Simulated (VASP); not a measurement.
A run of VASP 6.6.1 is set up as follows.

The input INCAR:

```
SYSTEM = Al3Te2
ALGO = Normal
EDIFF = 1E-6
ENCUT = 500
GGA = PE
GGA_COMPAT = .FALSE.
ISIF = 2
ISMEAR = 0
LASPH = .TRUE.
LCHARG = .FALSE.
LREAL = .FALSE.
LWAVE = .FALSE.
NBANDS = 32
NELM = 120
PREC = Accurate
SIGMA = 0.1
```

The input KPOINTS:

```
k-points
0
G
  3 3 3
  0 0 0
```

POSCAR

```
Al3Te2
1.0
    3.4411190947      1.9867310356      7.1154533329
   -3.4411190947      1.9867310356      7.1154533329
    0.0000000000     -3.9734620713      7.1154533329
Al Te
6 4
Direct
   -0.0249552792      0.5249552792      0.7500000000
    0.7500000000     -0.0249552792      0.5249552792
    0.5249552792      0.7500000000     -0.0249552792
    1.0249552792      0.4750447208      0.2500000000
    0.2500000000      1.0249552792      0.4750447208
    0.4750447208      0.2500000000      1.0249552792
    0.8855556386      0.8855556386      0.8855556386
    0.6144443614      0.6144443614      0.6144443614
    0.1144443614      0.1144443614      0.1144443614
    0.3855556386      0.3855556386      0.3855556386
```

Potentials or basis: VASP PAW PBE potentials, release 64 (Al, Te).

Command:

```sh
$ cat potpaw_PBE.64/Al/POTCAR potpaw_PBE.64/Te/POTCAR > POTCAR
$ mpirun -np 1 vasp_std > vasp.out
```

**Question.** What does it give for the band gap on the k mesh?

**Answer.** Zero (bands 21 and 22 overlap by 1.20 eV).

**Question.** Estimate the largest force.

**Answer.** 0.027 eV/Å.

**Question.** Predict the pressure.

**Answer.** 0.2 GPa.

Stress tensor (GPa, compression positive):
```
0.12 0.00 0.00
0.00 0.12 0.00
0.00 0.00 0.23
```

Caveat: the k points lie up to 0.36 Å⁻¹ apart, too coarse for converged energies and pressures of a metal; spin-orbit coupling is left out, which moves the levels of the heavy elements.

The PBE single point behind this (10 atoms in its input) took 97 s of wall time on one MPI rank of Intel Xeon (Emerald Rapids). The host was shared with other jobs.
